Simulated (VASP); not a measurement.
# HgTe (Cmcm) in VASP: single point with PBE0

Aim: the single point of HgTe with PBE0.

Everything below comes from runs of VASP 6.6.1. Logs are shortened: lines on timing, memory, paths and dates and some standing lists are left out, and cuts for length are marked.

### Step 1. The cell of the first run

The structure is orthorhombic, space group Cmcm (No. 63). Conventional cell: a = 5.985 Å, b = 6.934 Å, c = 5.798 Å, α = 90.00°, β = 90.00°, γ = 90.00°. Within 4.0 Å of Hg (site symmetry m2m) lie 6 Te at 3.02 to 3.87 Å and 2 Hg at 3.63 Å. Te (site symmetry m2m) has 6 Hg at 3.02 to 3.87 Å within 4.0 Å.

### Step 2. Single point, PBE0

POSCAR reads:

```
HgTe
1.0
    2.9925180000     -3.4669290000      0.0000000000
    2.9925180000      3.4669290000      0.0000000000
    0.0000000000      0.0000000000      5.7981570000
Hg Te
2 2
Direct
    0.6569500000      0.3430500000      0.2500000000
    0.3430500000      0.6569500000      0.7500000000
    0.2151910000      0.7848090000      0.2500000000
    0.7848090000      0.2151910000      0.7500000000
```

INCAR.step1 reads:

```
SYSTEM = HgTe
ALGO     = Normal         ! electronic algorithm
EDIFF    = 1E-5           ! SCF threshold, eV
ENCUT    = 520            ! plane-wave cutoff, eV
GGA      = PE             ! functional
ISIF     = 2              ! what is computed and relaxed
ISMEAR   = -1             ! smearing method
KPAR     = 4            
LASPH    = .TRUE.         ! aspherical terms in the spheres
LCHARG   = .FALSE.        ! write CHGCAR
LREAL    = .FALSE.        ! projectors in reciprocal space
LWAVE    = .TRUE.         ! write WAVECAR
NBANDS   = 26             ! bands
NELM     = 100            ! most SCF steps
PREC     = Accurate       ! precision mode
SIGMA    = 0.05           ! smearing width, eV
```

INCAR.step2 reads:

```
SYSTEM = HgTe
AEXX     = 0.25           ! exact-exchange fraction
ALGO     = Normal         ! electronic algorithm
EDIFF    = 1E-6           ! SCF threshold, eV
ENCUT    = 520            ! plane-wave cutoff, eV
GGA      = PE             ! functional
ISIF     = 2              ! what is computed and relaxed
ISMEAR   = -1             ! smearing method
ISTART   = 1            
KPAR     = 4            
LASPH    = .TRUE.         ! aspherical terms in the spheres
LCHARG   = .FALSE.        ! write CHGCAR
LHFCALC  = .TRUE.         ! exact exchange
LREAL    = .FALSE.        ! projectors in reciprocal space
LWAVE    = .FALSE.        ! write WAVECAR
NBANDS   = 26             ! bands
NELM     = 100            ! most SCF steps
PREC     = Accurate       ! precision mode
PRECFOCK = Normal       
SIGMA    = 0.05           ! smearing width, eV
```

KPOINTS reads:

```
k-points
0
G
  4 4 3
  0 0 0
```

Potentials or basis: VASP PAW PBE potentials, release 64 (Hg, Te).

The run is started by

```sh
$ cat potpaw_PBE.64/Hg/POTCAR potpaw_PBE.64/Te/POTCAR > POTCAR
$ cp INCAR.step1 INCAR
$ mpirun -np 4 vasp_std > vasp.out
$ cp INCAR.step2 INCAR
$ mpirun -np 4 vasp_std > vasp.out
```

OUTCAR:

```text
SYSTEM = HgTe
   AEXX = 0.25
   EDIFF = 1E-6
   ENCUT = 520
   GGA = PE
   ISIF = 2
   ISMEAR = -1
   ISTART = 1
   LASPH = .TRUE.
   LHFCALC = .TRUE.
   LREAL = .FALSE.
   NELM = 100
   PREC = Accurate
   PRECFOCK = Normal

 ion  position               nearest neighbor table
   1  0.657  0.343  0.250-   3 3.02   3 3.02   4 3.03   4 3.03   3 3.06   2 3.63   2 3.63
   2  0.343  0.657  0.750-   4 3.02   4 3.02   3 3.03   3 3.03   4 3.06   1 3.63   1 3.63
   3  0.215  0.785  0.250-   1 3.02   1 3.02   2 3.03   2 3.03   1 3.06
   4  0.785  0.215  0.750-   2 3.02   2 3.02   1 3.03   1 3.03   2 3.06

  LATTYP: Found a base centered orthorhombic cell.
 ALAT       =     5.9850360000
 B/A-ratio  =     1.1585323798
 C/A-ratio  =     0.9687756264

  Lattice vectors:

 A1 = (   2.9925180000,  -3.4669290000,   0.0000000000)
 A2 = (   2.9925180000,   3.4669290000,   0.0000000000)
 A3 = (   0.0000000000,   0.0000000000,   5.7981570000)

Analysis of symmetry for initial positions (statically):
=====================================================================
 Subroutine PRICEL returns:
 Original cell was already a primitive cell.

 Routine SETGRP: Setting up the symmetry group for a
 base centered orthorhombic supercell.

 Subroutine GETGRP returns: Found  8 space group operations
 (whereof  4 operations were pure point group operations)
 out of a pool of  8 trial point group operations.

The static configuration has the point symmetry C_2h.
 The point group associated with its full space group is D_2h.

Analysis of symmetry for dynamics (positions and initial velocities):
=====================================================================
 Subroutine PRICEL returns:
 Original cell was already a primitive cell.

 Routine SETGRP: Setting up the symmetry group for a
 base centered orthorhombic supercell.

 Subroutine GETGRP returns: Found  8 space group operations
 (whereof  4 operations were pure point group operations)
 out of a pool of  8 trial point group operations.

The dynamic configuration has the point symmetry C_2h.
 The point group associated with its full space group is D_2h.

 Subroutine INISYM returns: Found  8 space group operations
 (whereof  4 operations are pure point group operations),
 and found     1 'primitive' translations

----------------------------------------------------------------------------------------

                                     Primitive cell

  volume of cell :     120.3100

  direct lattice vectors                    reciprocal lattice vectors
     2.992518000 -3.466929000  0.000000000     0.167083373 -0.144219856  0.000000000
     2.992518000  3.466929000  0.000000000     0.167083373  0.144219856  0.000000000
     0.000000000  0.000000000  5.798157000     0.000000000  0.000000000  0.172468596

  length of vectors
     4.579821030  4.579821030  5.798157000     0.220717512  0.220717512  0.172468596

  position of ions in fractional coordinates (direct lattice)
     0.656950000  0.343050000  0.250000000
     0.343050000  0.656950000  0.750000000
     0.215191000  0.784809000  0.250000000
     0.784809000  0.215191000  0.750000000

  ion indices of the primitive-cell ions
   primitive index   ion index
                 1           1
                 2           2
                 3           3
                 4           4

----------------------------------------------------------------------------------------

 KPOINTS: k-points

Automatic generation of k-mesh.
 Grid dimensions read from file:
 generate k-points for:    4    4    3

 Generating k-lattice:

  Cartesian coordinates                     Fractional coordinates (reciprocal lattice)
     0.041770843 -0.036054964  0.000000000     0.250000000 -0.000000000  0.000000000
     0.041770843  0.036054964  0.000000000    -0.000000000  0.250000000  0.000000000
     0.000000000  0.000000000  0.057489532     0.000000000  0.000000000  0.333333333

  Length of vectors
     0.055179378  0.055179378  0.057489532

  Shift w.r.t. Gamma in fractional coordinates (k-lattice)
     0.000000000  0.000000000  0.000000000

 Subroutine IBZKPT returns following result:
 ===========================================

 Found     14 irreducible k-points:

 Following reciprocal coordinates:
            Coordinates               Weight
  0.000000  0.000000  0.000000      1.000000
  0.250000  0.000000  0.000000      4.000000
  0.500000  0.000000  0.000000      2.000000
  0.250000  0.250000  0.000000      2.000000
  0.500000  0.250000  0.000000      4.000000
 -0.250000  0.250000  0.000000      2.000000
  0.500000  0.500000  0.000000      1.000000
  0.000000  0.000000  0.333333      2.000000
  0.250000  0.000000  0.333333      8.000000
  0.500000  0.000000  0.333333      4.000000
  0.250000  0.250000  0.333333      4.000000
  0.500000  0.250000  0.333333      8.000000
 -0.250000  0.250000  0.333333      4.000000
  0.500000  0.500000  0.333333      2.000000
   k-points           NKPTS =     14   k-points in BZ     NKDIM =     48   number of bands    NBANDS=     26
   number of dos      NEDOS =    301   number of ions     NIONS =      4
   total plane-waves  NPLWV =  62208
   dimension x,y,z NGX =    36 NGY =   36 NGZ =   48
   dimension x,y,z NGXF=    72 NGYF=   72 NGZF=   96
   ions per type =               2   2
   NGX,Y,Z   is equivalent  to a cutoff of  13.07, 13.07, 13.76 a.u.
   NGXF,Y,Z  is equivalent  to a cutoff of  26.14, 26.14, 27.53 a.u.
 SYSTEM =  HgTe
   PREC   = accura    normal or accurate (medium, high low for compatibility)
   ISTART =      1    job   : 0-new  1-cont  2-samecut
   ICHARG =      0    charge: 1-file 2-atom 10-const
   ISPIN  =      1    spin polarized calculation?
   LNONCOLLINEAR =      F non collinear calculations
   LSORBIT =      F    spin-orbit coupling
   LASPH  =      T    aspherical Exc in radial PAW
   ENCUT  =  520.0 eV  38.22 Ry    6.18 a.u.   8.52  8.52 10.78*2*pi/ulx,y,z
   NELM   =    100;   NELMIN=  2; NELMDL=  0     # of ELM steps
   EDIFF  = 0.1E-05   stopping-criterion for ELM
   LREAL  =      F    real-space projection
   EDIFFG = 0.1E-04   stopping-criterion for IOM
   NSW    =      0    number of steps for IOM
   IBRION =     -1    ionic relax: 0-MD 1-quasi-New 2-CG
   NFREE  =      0    steps in history (QN), initial steepest desc. (CG)
   ISIF   =      2    stress and relaxation
   ISYM   =      3    0-nonsym 1-usesym 2-fastsym
   POTIM  = 0.5000    time-step for ionic-motion
   TEBEG  =    0.0;   TEEND  =   0.0 temperature during run
   PSTRESS=    0.0 pullay stress
   NELECT =      36.0000    total number of electrons
   NUPDOWN=      -1.0000    fix difference up-down
   EMIN   =  10.00;   EMAX   =-10.00  energy-range for DOS
   EFERMI =   0.00;   METHOD = LEGACY
   ISMEAR =    -1;   SIGMA  =   0.05  broadening in eV -4-tet -1-fermi 0-gaus
   EFERMI_NEDOS =   21; number of points for ismear=-14 and -15
   IALGO  =     38    algorithm
   IMIX   =      1    mixing-type and parameters
     AMIX     =   0.40;   BMIX     =  1.00
     AMIX_MAG =   1.60;   BMIX_MAG =  1.00
  volume/ion in A,a.u.               =      30.08       202.97
  Fermi-wavevector in a.u.,A,eV,Ry     =   1.094986  2.069223 16.313299  1.198994
  Thomas-Fermi vector in A             =   2.231301
   LORBIT       =      0    0 simple, 1 ext, 2 COOP (PROOUT), +10 PAW based schemes
   GGA     = PE    functional components
   LHFCALC =     T    Hartree Fock is set to
   PRECFOCK=normal    Normal, Fast or Accurate (Low or Medium for compatibility)
   ENCUT4O =  -1.0   cutoff for four orbital integrals eV
   NKREDX  =     1    reduce k-point grid by
   NKREDY  =     1    reduce k-point grid by
   NKREDZ  =     1    reduce k-point grid by
   AEXX    =    0.2500 exact exchange contribution
   HFSCREEN=    0.0000 screening length (either q_TF or 0.3 A-1)
   HFSCREENC=   0.0000 screening length for correlation (either q_TF or 0.3 A-1)
   ENCUTFOCK=  -1.0 apply spherical cutoff to Coloumb kernel
   IVDW    =     0    specifies the selected vdW correction
   LEPSILON=     F    determine dielectric tensor
   LRPA    =     F    only Hartree local field effects (RPA)
 non-spin polarized calculation
  energy-cutoff  :      520.00
  volume of cell :      120.31
 maximum number of plane-waves:      3256
 NGX is ok and might be reduce to    36

 number of electron      36.0000001 magnetization

 Free energy of the ion-electron system (eV)
  ---------------------------------------------------
  ext. energy  EPLUGINS =         0.00000000
  ---------------------------------------------------
  free energy    TOTEN  =        -9.57140050 eV

  energy without entropy =       -9.56486590  energy(sigma->0) =       -9.56813320

 E-fermi :   3.4268     XC(G=0):  -7.5807

 val. band max:        3.4240040578   @ k =   0.5000   0.0000   0.3333
 cond. band min:       3.9262046528   @ k =   0.2500   0.2500   0.3333
 fundamental gap:      0.5022005950
 Fermi energy:         3.4268258807

 k-point     1 :       0.0000    0.0000    0.0000
  band No.  band energies     occupation
      1      -9.8558      2.00000
      2      -8.6519      2.00000
      3      -4.9641      2.00000
      4      -4.8908      2.00000
      5      -4.8606      2.00000
      6      -4.7895      2.00000
[... 18 lines left out ...]
     25      11.5381      0.00000
     26      11.8943      0.00000

 k-point     2 :       0.2500    0.0000    0.0000
  band No.  band energies     occupation
      1      -9.5451      2.00000
      2      -8.6197      2.00000
      3      -5.0677      2.00000
      4      -4.9440      2.00000
      5      -4.9048      2.00000
      6      -4.7883      2.00000
[... 18 lines left out ...]
     25      11.4923      0.00000
     26      11.6519      0.00000

 k-point     3 :       0.5000    0.0000    0.0000
  band No.  band energies     occupation
      1      -8.9410      2.00000
      2      -8.8490      2.00000
      3      -5.1112      2.00000
      4      -4.9958      2.00000
      5      -4.9042      2.00000
      6      -4.8990      2.00000
[... 282 lines left out ...]
 k-point    13 :      -0.2500    0.2500    0.3333
  band No.  band energies     occupation
      1      -9.1662      2.00000
      2      -8.7375      2.00000
      3      -5.0993      2.00000
      4      -4.9437      2.00000
      5      -4.8472      2.00000
      6      -4.8424      2.00000
[... 18 lines left out ...]
     25      10.8298      0.00000
     26      12.1999      0.00000

 k-point    14 :       0.5000    0.5000    0.3333
  band No.  band energies     occupation
      1      -8.8557      2.00000
      2      -8.7047      2.00000
      3      -5.0489      2.00000
      4      -4.9780      2.00000
      5      -4.8281      2.00000
      6      -4.7735      2.00000
[... 18 lines left out ...]
     25      12.5760      0.00000
     26      13.0156      0.00000

------------------------ aborting loop because EDIFF is reached ----------------------------------------

  FORCE on cell =-STRESS in cart. coord.  units (eV):
  Direction    XX          YY          ZZ          XY          YZ          ZX
  --------------------------------------------------------------------------------------
  -------------------------------------------------------------------------------------
  Total       -1.2013520     -0.6776645     -2.0696864      0.0000000      0.0000000      0.0000000
  in kB      -15.9984967     -9.0245100    -27.5621722      0.0000000      0.0000000      0.0000000
  external PRESSURE =     -17.5283930 kB  Pullay stress =       0.0000000 kB

 VOLUME and BASIS-vectors are now :
 -----------------------------------------------------------------------------
  energy-cutoff  :      520.00
  volume of cell :      120.31
      direct lattice vectors                 reciprocal lattice vectors
     2.992518000 -3.466929000  0.000000000     0.167083373 -0.144219856  0.000000000
     2.992518000  3.466929000  0.000000000     0.167083373  0.144219856  0.000000000
     0.000000000  0.000000000  5.798157000     0.000000000  0.000000000  0.172468596

 POSITION                                       TOTAL-FORCE (eV/Angst)
 -----------------------------------------------------------------------------------
      2.99252     -1.08827      1.44954         0.000000      0.060640      0.000000
      2.99252      1.08827      4.34862         0.000000     -0.060640     -0.000000
      2.99252      1.97483      1.44954         0.000000     -0.046349      0.000000
      2.99252     -1.97483      4.34862         0.000000      0.046349     -0.000000
 -----------------------------------------------------------------------------------
    total drift:                                0.000000     -0.000000      0.000000

  FREE ENERGIE OF THE ION-ELECTRON SYSTEM (eV)
  ---------------------------------------------------
  free  energy   TOTEN  =        -9.5714004967 eV

  energy  without entropy=       -9.5648659004  energy(sigma->0) =       -9.56813320
```

Wall time 23 min (4 MPI ranks of Intel Xeon Platinum 8259CL at 2.50GHz (Skylake/Cascade Lake), shared host); peak memory 0.3 GiB.

Results:

- Free energy: -9.5714 eV
- Pressure: -1.8 GPa
- Largest force: 0.061 eV/Å
- Band gap on the k mesh: zero (bands 18 and 19 overlap by 2.20 eV)

Forces on the atoms (eV/Å):
```
Hg   0.000  0.061  0.000
Hg   0.000 -0.061  0.000
Te   0.000 -0.046  0.000
Te   0.000  0.046  0.000
```

Levels at points of the mesh, in eV from the Fermi level:
```
           k point  band 16  band 17  band 18  band 19  band 20  band 21
(0.00, 0.00, 0.00)    -2.63    -1.29    -0.66    -0.36    -0.31     5.14
(0.50, 0.00, 0.00)    -2.41    -1.29    -0.80     2.42     3.54     4.01
(0.50, 0.50, 0.00)    -2.17    -2.12    -2.08    -1.70    -1.50     4.26
```

Caveat: the k points lie up to 0.36 Å⁻¹ apart, too coarse for converged energies and pressures of a metal; the PAW data sets were made with another functional, which shifts forces and pressure a little; spin-orbit coupling is left out, which moves the levels of the heavy elements.

The gap in the log of VASP goes by the Fermi energy; the results here count the filled bands.